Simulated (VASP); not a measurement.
# AgI (P1) in VASP: single point with PBE

Aim: the single point of AgI with PBE.

All numbers are computed with VASP 6.6.1; they aren't measurements. Logs are shortened: lines on timing, memory, paths and dates and some standing lists are left out, and cuts for length are marked.

## 1. The cell of the first run

The typed cell holds 16 atoms: a = 9.326 Å, b = 9.326 Å, c = 9.326 Å, α = 60.00°, β = 60.00°, γ = 60.00°.

## 2. Single point, PBE

The input, INCAR:

```
  PREC = Accurate
  ENCUT = 400
  EDIFF = 1E-6
  ISMEAR = -1
  SIGMA = 0.02
  LREAL = F
  LASPH = T
  NELM = 120
  ALGO = Normal
  ISIF = 2
  LWAVE = F
  LCHARG = F
  GGA = PE
  NBANDS = 86
  GGA_COMPAT = F
```

The input, KPOINTS:

```
regular mesh
0
Gamma
  2 2 2
```

The input, POSCAR:

```
AgI
1.0
    0.0000000000      6.5944260000      6.5944260000
    6.5944260000      0.0000000000      6.5944260000
    6.5944260000      6.5944260000      0.0000000000
Ag I
8 8
Direct
    0.0008248633     -0.0010471723      0.0015677634
   -0.0009458746      0.0007470703      0.4991402588
   -0.0044367774      0.4994396783      0.0026552728
    0.0028847848      0.4987885981      0.4997953575
    0.4966102433      0.0027449698     -0.0013098183
    0.4990523057      0.0011851676      0.4991058357
    0.4981331961      0.4986889685      0.0042338029
    0.5041414522      0.5040331789      0.4967030489
    0.1252651103      0.1251190778      0.1248767520
    0.1240364211      0.1259008745      0.6246924296
    0.1262846076      0.6237928062      0.1243287134
    0.1232002603      0.6214751671      0.6288993159
    0.6261612459      0.1249335424      0.1242390164
    0.6271754357      0.1239596896      0.6233644899
    0.6228461734      0.6264340520      0.1277786725
    0.6243651836      0.6283130632      0.6209265219
```

Potentials or basis: VASP PAW PBE potentials, release 64 (Ag, I).

Started as:

```console
cat potpaw_PBE.64/Ag/POTCAR potpaw_PBE.64/I/POTCAR > POTCAR
mpirun -np 1 vasp_std > vasp.out
```

OUTCAR:

```text
PREC = Accurate
   ENCUT = 400
   EDIFF = 1E-6
   ISMEAR = -1
   LREAL = F
   LASPH = T
   NELM = 120
   ISIF = 2
   GGA = PE

 ion  position               nearest neighbor table
   1  0.001  0.999  0.002-   9 2.85  13 2.85  11 2.86  10 2.87
   2  0.999  0.001  0.499-  14 2.83   9 2.85  10 2.86  12 2.89
   3  0.996  0.499  0.003-  15 2.84  12 2.85   9 2.85  11 2.87
   4  0.003  0.499  0.500-  12 2.83  10 2.84  11 2.86  16 2.88
   5  0.497  0.003  0.999-   9 2.83  14 2.86  15 2.87  13 2.87
   6  0.499  0.001  0.499-  16 2.84  13 2.85  10 2.86  14 2.86
[... 8 lines left out ...]
  15  0.623  0.626  0.128-   8 2.81   3 2.84   7 2.86   5 2.87
  16  0.624  0.628  0.621-   8 2.81   6 2.84   4 2.88   7 2.92

  LATTYP: Found a face centered cubic cell.
 ALAT       =    13.1888520000

  Lattice vectors:

 A1 = (   0.0000000000,   6.5944260000,   6.5944260000)
 A2 = (   6.5944260000,   0.0000000000,   6.5944260000)
 A3 = (   6.5944260000,   6.5944260000,   0.0000000000)

Analysis of symmetry for initial positions (statically):
=====================================================================
 Subroutine PRICEL returns:
 Original cell was already a primitive cell.

 Routine SETGRP: Setting up the symmetry group for a
 face centered cubic supercell.

 Subroutine GETGRP returns: Found  1 space group operations
 (whereof  1 operations were pure point group operations)
 out of a pool of 48 trial point group operations.

The static configuration has the point symmetry C_1 .

Analysis of symmetry for dynamics (positions and initial velocities):
=====================================================================
 Subroutine PRICEL returns:
 Original cell was already a primitive cell.

 Routine SETGRP: Setting up the symmetry group for a
 face centered cubic supercell.

 Subroutine GETGRP returns: Found  1 space group operations
 (whereof  1 operations were pure point group operations)
 out of a pool of 48 trial point group operations.

The dynamic configuration has the point symmetry C_1 .

 Subroutine INISYM returns: Found  1 space group operations
 (whereof  1 operations are pure point group operations),
 and found     1 'primitive' translations

----------------------------------------------------------------------------------------

                                     Primitive cell

  volume of cell :     573.5364

  direct lattice vectors                    reciprocal lattice vectors
     0.000000000  6.594426000  6.594426000    -0.075821611  0.075821611  0.075821611
     6.594426000  0.000000000  6.594426000     0.075821611 -0.075821611  0.075821611
     6.594426000  6.594426000  0.000000000     0.075821611  0.075821611 -0.075821611

  length of vectors
     9.325926685  9.325926685  9.325926685     0.131326882  0.131326882  0.131326882

  position of ions in fractional coordinates (direct lattice)
     0.000824863  0.998952828  0.001567763
     0.999054125  0.000747070  0.499140259
     0.995563223  0.499439678  0.002655273
     0.002884785  0.498788598  0.499795357
     0.496610243  0.002744970  0.998690182
     0.499052306  0.001185168  0.499105836
[... 8 lines left out ...]
     0.622846173  0.626434052  0.127778672
     0.624365184  0.628313063  0.620926522

  ion indices of the primitive-cell ions
   primitive index   ion index
                 1           1
                 2           2
                 3           3
                 4           4
                 5           5
                 6           6
[... 8 lines left out ...]
                15          15
                16          16

----------------------------------------------------------------------------------------

 KPOINTS: regular mesh

Automatic generation of k-mesh.
 Grid dimensions read from file:
 generate k-points for:    2    2    2

 Generating k-lattice:

  Cartesian coordinates                     Fractional coordinates (reciprocal lattice)
    -0.037910805  0.037910805  0.037910805     0.500000000  0.000000000  0.000000000
     0.037910805 -0.037910805  0.037910805     0.000000000  0.500000000  0.000000000
     0.037910805  0.037910805 -0.037910805     0.000000000  0.000000000  0.500000000

  Length of vectors
     0.065663441  0.065663441  0.065663441

  Shift w.r.t. Gamma in fractional coordinates (k-lattice)
     0.000000000  0.000000000  0.000000000

 Subroutine IBZKPT returns following result:
 ===========================================

 Found      8 irreducible k-points:

 Following reciprocal coordinates:
            Coordinates               Weight
  0.000000  0.000000  0.000000      1.000000
  0.500000  0.000000  0.000000      1.000000
  0.000000  0.500000  0.000000      1.000000
  0.000000  0.000000  0.500000      1.000000
  0.500000  0.500000  0.500000      1.000000
  0.500000  0.500000  0.000000      1.000000
  0.000000  0.500000  0.500000      1.000000
  0.500000  0.000000  0.500000      1.000000
   k-points           NKPTS =      8   k-points in BZ     NKDIM =      8   number of bands    NBANDS=     86
   number of dos      NEDOS =    301   number of ions     NIONS =     16
   total plane-waves  NPLWV = 262144
   dimension x,y,z NGX =    64 NGY =   64 NGZ =   64
   dimension x,y,z NGXF=   128 NGYF=  128 NGZF=  128
   ions per type =               8   8
   NGX,Y,Z   is equivalent  to a cutoff of  11.41, 11.41, 11.41 a.u.
   NGXF,Y,Z  is equivalent  to a cutoff of  22.82, 22.82, 22.82 a.u.
 SYSTEM =  unknown system
   PREC   = accura    normal or accurate (medium, high low for compatibility)
   ISTART =      0    job   : 0-new  1-cont  2-samecut
   ICHARG =      2    charge: 1-file 2-atom 10-const
   ISPIN  =      1    spin polarized calculation?
   LNONCOLLINEAR =      F non collinear calculations
   LSORBIT =      F    spin-orbit coupling
   LASPH  =      T    aspherical Exc in radial PAW
   ENCUT  =  400.0 eV  29.40 Ry    5.42 a.u.  15.21 15.21 15.21*2*pi/ulx,y,z
   NELM   =    120;   NELMIN=  2; NELMDL= -5     # of ELM steps
   EDIFF  = 0.1E-05   stopping-criterion for ELM
   LREAL  =      F    real-space projection
   EDIFFG = 0.1E-04   stopping-criterion for IOM
   NSW    =      0    number of steps for IOM
   IBRION =     -1    ionic relax: 0-MD 1-quasi-New 2-CG
   NFREE  =      0    steps in history (QN), initial steepest desc. (CG)
   ISIF   =      2    stress and relaxation
   ISYM   =      2    0-nonsym 1-usesym 2-fastsym
   POTIM  = 0.5000    time-step for ionic-motion
   TEBEG  =    0.0;   TEEND  =   0.0 temperature during run
   PSTRESS=    0.0 pullay stress
   NELECT =     144.0000    total number of electrons
   NUPDOWN=      -1.0000    fix difference up-down
   EMIN   =  10.00;   EMAX   =-10.00  energy-range for DOS
   EFERMI =   0.00;   METHOD = LEGACY
   ISMEAR =    -1;   SIGMA  =   0.02  broadening in eV -4-tet -1-fermi 0-gaus
   EFERMI_NEDOS =   21; number of points for ismear=-14 and -15
   IALGO  =     38    algorithm
   IMIX   =      4    mixing-type and parameters
     AMIX     =   0.40;   BMIX     =  1.00
     AMIX_MAG =   1.60;   BMIX_MAG =  1.00
  volume/ion in A,a.u.               =      35.85       241.90
  Fermi-wavevector in a.u.,A,eV,Ry     =   1.032782  1.951675 14.512500  1.066639
  Thomas-Fermi vector in A             =   2.166997
   LORBIT       =      0    0 simple, 1 ext, 2 COOP (PROOUT), +10 PAW based schemes
   GGA     = PE    functional components
   LHFCALC =     F    Hartree Fock is set to
   AEXX    =    0.0000 exact exchange contribution
   IVDW    =     0    specifies the selected vdW correction
   LEPSILON=     F    determine dielectric tensor
   LRPA    =     F    only Hartree local field effects (RPA)
 non-spin polarized calculation
  energy-cutoff  :      400.00
  volume of cell :      573.54
 maximum number of plane-waves:     10478
 NGX is ok and might be reduce to    64
   NGX = 31   NGY = 31   NGZ = 31

 number of electron     143.9999992 magnetization

 Free energy of the ion-electron system (eV)
  ---------------------------------------------------
  ext. energy  EPLUGINS =         0.00000000
  ---------------------------------------------------
  free energy    TOTEN  =       -38.17700318 eV

  energy without entropy =      -38.17700318  energy(sigma->0) =      -38.17700318

 E-fermi :   3.1167     XC(G=0):  -8.2132

 val. band max:        2.6447261241   @ k =   0.0000   0.0000   0.0000
 cond. band min:       3.9814922469   @ k =   0.0000   0.0000   0.0000
 fundamental gap:      1.3367661228
 Fermi energy:         3.1167440179

 k-point     1 :       0.0000    0.0000    0.0000
  band No.  band energies     occupation
      1      -9.9159      2.00000
      2      -9.6824      2.00000
      3      -9.6738      2.00000
      4      -9.6522      2.00000
      5      -9.6373      2.00000
      6      -9.5779      2.00000
[... 76 lines left out ...]
     83       6.5158      0.00000
     84       8.4616      0.00000

 k-point     2 :       0.5000    0.0000    0.0000
  band No.  band energies     occupation
      1      -9.7946      2.00000
      2      -9.7924      2.00000
      3      -9.6466      2.00000
      4      -9.6424      2.00000
      5      -9.6147      2.00000
      6      -9.6067      2.00000
[... 76 lines left out ...]
     83       7.7070      0.00000
     84       7.7293      0.00000

 k-point     3 :       0.0000    0.5000    0.0000
  band No.  band energies     occupation
      1      -9.7974      2.00000
      2      -9.7904      2.00000
      3      -9.6456      2.00000
      4      -9.6427      2.00000
      5      -9.6116      2.00000
      6      -9.6040      2.00000
[... 76 lines left out ...]
     83       7.7105      0.00000
     84       7.7351      0.00000

 k-point     4 :       0.0000    0.0000    0.5000
  band No.  band energies     occupation
      1      -9.8157      2.00000
      2      -9.7641      2.00000
      3      -9.6621      2.00000
      4      -9.6387      2.00000
      5      -9.6177      2.00000
      6      -9.6029      2.00000
[... 76 lines left out ...]
     83       7.7168      0.00000
     84       7.7329      0.00000

 k-point     5 :       0.5000    0.5000    0.5000
  band No.  band energies     occupation
      1      -9.8043      2.00000
      2      -9.7809      2.00000
      3      -9.6622      2.00000
      4      -9.6194      2.00000
      5      -9.6172      2.00000
      6      -9.6111      2.00000
[... 76 lines left out ...]
     83       7.7127      0.00000
     84       7.7143      0.00000

 k-point     6 :       0.5000    0.5000    0.0000
  band No.  band energies     occupation
      1      -9.7721      2.00000
      2      -9.7358      2.00000
      3      -9.6846      2.00000
      4      -9.6632      2.00000
      5      -9.6534      2.00000
      6      -9.6359      2.00000
[... 76 lines left out ...]
     83       7.9092      0.00000
     84       7.9280      0.00000

 k-point     7 :       0.0000    0.5000    0.5000
  band No.  band energies     occupation
      1      -9.7598      2.00000
      2      -9.7534      2.00000
      3      -9.6768      2.00000
      4      -9.6659      2.00000
      5      -9.6534      2.00000
      6      -9.6355      2.00000
[... 76 lines left out ...]
     83       7.9121      0.00000
     84       7.9246      0.00000

 k-point     8 :       0.5000    0.0000    0.5000
  band No.  band energies     occupation
      1      -9.7592      2.00000
      2      -9.7538      2.00000
      3      -9.6758      2.00000
      4      -9.6676      2.00000
      5      -9.6526      2.00000
      6      -9.6370      2.00000
[... 76 lines left out ...]
     83       7.9182      0.00000
     84       7.9222      0.00000
 [bands above 84 left out]

------------------------ aborting loop because EDIFF is reached ----------------------------------------

  FORCE on cell =-STRESS in cart. coord.  units (eV):
  Direction    XX          YY          ZZ          XY          YZ          ZX
  --------------------------------------------------------------------------------------
  -------------------------------------------------------------------------------------
  Total        1.4105156      1.4023992      1.3783322      0.0495161      0.1539058     -0.0203518
  in kB        3.9402837      3.9176105      3.8503790      0.1383234      0.4299369     -0.0568528
  external PRESSURE =       3.9027577 kB  Pullay stress =       0.0000000 kB

 VOLUME and BASIS-vectors are now :
 -----------------------------------------------------------------------------
  energy-cutoff  :      400.00
  volume of cell :      573.54
      direct lattice vectors                 reciprocal lattice vectors
     0.000000000  6.594426000  6.594426000    -0.075821611  0.075821611  0.075821611
     6.594426000  0.000000000  6.594426000     0.075821611 -0.075821611  0.075821611
     6.594426000  6.594426000  0.000000000     0.075821611  0.075821611 -0.075821611

 POSITION                                       TOTAL-FORCE (eV/Angst)
 -----------------------------------------------------------------------------------
      6.59786      0.01578      6.59296        -0.027785     -0.017536      0.001601
      3.29647      9.87973      6.59311        -0.038934      0.068394     -0.016810
      3.31103      6.58268      9.85869         0.007089      0.019748      0.030084
      6.58509      3.31489      3.30825         0.019894     -0.054549     -0.018407
      6.60389      9.86065      3.29296        -0.024745      0.036814      0.050569
      3.29913      6.58228      3.29878         0.021259     -0.013103      0.011632
[... 8 lines left out ...]
      4.97360      4.94994      8.23829        -0.072396     -0.102732      0.031802
      8.23802      8.21198      8.26069         0.077227      0.180696     -0.022018
 -----------------------------------------------------------------------------------
    total drift:                                0.000119      0.000026     -0.000061

  FREE ENERGIE OF THE ION-ELECTRON SYSTEM (eV)
  ---------------------------------------------------
  free  energy   TOTEN  =       -38.1770031824 eV

  energy  without entropy=      -38.1770031824  energy(sigma->0) =      -38.17700318
```

It took 12 min on 1 thread of Intel Xeon 8259CL, shared host; peak memory 0.63 GiB.

Results:

- Free energy: -38.1770 eV
- Pressure: 0.4 GPa
- Largest force: 0.198 eV/Å
- Band gap on the k mesh: 1.34 eV

Forces in eV/Å, atoms in the order of the input:
```
Ag  -0.028 -0.018  0.002
Ag  -0.039  0.068 -0.017
Ag   0.007  0.020  0.030
Ag   0.020 -0.055 -0.018
Ag  -0.025  0.037  0.051
Ag   0.021 -0.013  0.012
Ag  -0.061 -0.027  0.078
Ag   0.016  0.004 -0.164
I    0.017 -0.006 -0.030
I   -0.022  0.032 -0.038
I    0.028 -0.040 -0.025
I    0.001  0.005  0.127
I   -0.022 -0.030 -0.005
I    0.082 -0.056 -0.012
I   -0.072 -0.103  0.032
I    0.077  0.181 -0.022
```

Levels at points of the mesh, in eV from the valence-band top:
```csv
k point,band 70,band 71,band 72,band 73,band 74,band 75
"(0.00, 0.00, 0.00)",-0.01,0.00,0.00,1.34,2.76,2.77
"(0.50, 0.00, 0.00)",-0.34,-0.34,-0.34,2.58,2.59,3.78
"(0.00, 0.50, 0.00)",-0.34,-0.33,-0.33,2.58,2.59,3.80
"(0.00, 0.00, 0.50)",-0.34,-0.33,-0.32,2.56,2.60,3.80
"(0.50, 0.50, 0.50)",-0.35,-0.33,-0.33,2.58,2.59,3.80
"(0.50, 0.50, 0.00)",-0.65,-0.65,-0.64,3.31,3.33,3.72
"(0.00, 0.50, 0.50)",-0.66,-0.64,-0.63,3.31,3.32,3.72
"(0.50, 0.00, 0.50)",-0.66,-0.65,-0.64,3.31,3.32,3.72
```

Caveat: the atoms stand as in a frame of molecular dynamics; spin-orbit coupling is left out, which moves the levels of the heavy elements. A hybrid or GW would open this gap; PBE tends to underestimate it.
